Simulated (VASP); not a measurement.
Write the native input for VASP 6.6.1 that does the following.

* Task: relaxation of cell and atoms
* Functional: PBEsol
* Potentials or basis: VASP PAW PBE potentials, release 64 (Mg, O)
* Cutoff: 600 eV
* k mesh: 10 × 10 × 10
* Occupations: gaussian, width 0.01 eV
* Spin: no spin polarisation
* Dipole correction: no
* Further INCAR settings: ALGO = Normal; EDIFF = 1e-07; IBRION = 2; EDIFFG = -0.005; NSW = 80; ISIF = 3

The structure of MgO lies in POSCAR:

```
MgO
1.0
    0.0000000000      2.1085000000      2.1085000000
    2.1085000000      0.0000000000      2.1085000000
    2.1085000000      2.1085000000      0.0000000000
Mg O
1 1
Direct
    0.0000000000      0.0000000000      0.0000000000
    0.5000000000      0.5000000000      0.5000000000
```

The input as run:

INCAR

```
SYSTEM = MgO
ALGO = Normal
EDIFF = 1E-7
EDIFFG = -0.005
ENCUT = 600
GGA = PS
GGA_COMPAT = .False.
IBRION = 2
ISIF = 3
ISMEAR = 0
LASPH = .True.
LCHARG = .False.
LREAL = .False.
LWAVE = .False.
NELM = 120
NELMIN = 4
NSW = 80
PREC = Accurate
SIGMA = 0.01
```

KPOINTS

```
k-points
0
Gamma
  10 10 10
  0 0 0
```

Potentials or basis: VASP PAW PBE potentials, release 64 (Mg, O).

Launch:

```sh
$ cat potpaw_PBE.64/Mg/POTCAR potpaw_PBE.64/O/POTCAR > POTCAR
$ mpirun -np 1 vasp_std > vasp.out
```

It gave:

| Quantity | Value |
| --- | --- |
| Relaxed volume | 9.31 Å³/atom |
| Relaxed cell | a = 2.975 Å, b = 2.975 Å, c = 2.975 Å, α = 60.00°, β = 60.00°, γ = 60.00° |
| Space group after relaxing (to 0.1 Å) | Fm-3m (No. 225) |
| Energy gained by relaxing | 0.2 meV/atom |
| Ionic steps | 3 |
| Pressure after relaxing | 0.0 GPa |
| Band gap on the k mesh | 4.67 eV |

Caveat: the PAW data sets were made with another functional, which shifts forces and pressure a little.

Run time: 12 s on 1 thread of Intel Xeon 8481C, on a shared host, peak memory 0.15 GiB.
